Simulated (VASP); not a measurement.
H, 2 atoms in the cell. Symmetry: Imma, No. 74, orthorhombic system. The conventional cell has a = 2.130 Å, b = 2.130 Å, c = 3.012 Å, α = 90.00°, β = 90.00°, γ = 90.00°. H (site symmetry mm2) has 4 H at 1.28 to 1.33 Å within 1.7 Å.  This cell differs from its parent crystal: atom 2 (H) moved by [0.0, 0.0, 0.05] A.

| Quantity | Value |
| --- | --- |
| Program | VASP 6.6.1 |
| Task | single point |
| Functional | PBE |
| Potentials or basis | VASP PAW PBE potentials, release 64 (H) |
| Cutoff | 500 eV |
| k mesh | 14 × 14 × 14 |
| Occupations | fermi-dirac, width 0.05 eV |
| Spin | no spin polarisation |
| Dipole correction | no |
| Further INCAR settings | ALGO = Normal; EDIFF = 1e-06; NBANDS = 8 |

Potentials or basis: VASP PAW PBE potentials, release 64 (H).

Command:

```bash
$ cat potpaw_PBE.64/H/POTCAR > POTCAR
$ mpirun -np 1 vasp_std > vasp.out
```

Hardware: 1 thread of Intel(R) Xeon(R) Platinum 8488C (Sapphire Rapids) (shared host).

Q: How long does it take, and how much memory?

A: Wall time 11 s on 1 thread of Intel(R) Xeon(R) Platinum 8488C (Sapphire Rapids), with other jobs on the host, peak memory 0.12 GiB. Counts: scf iterations 10, k points 428.
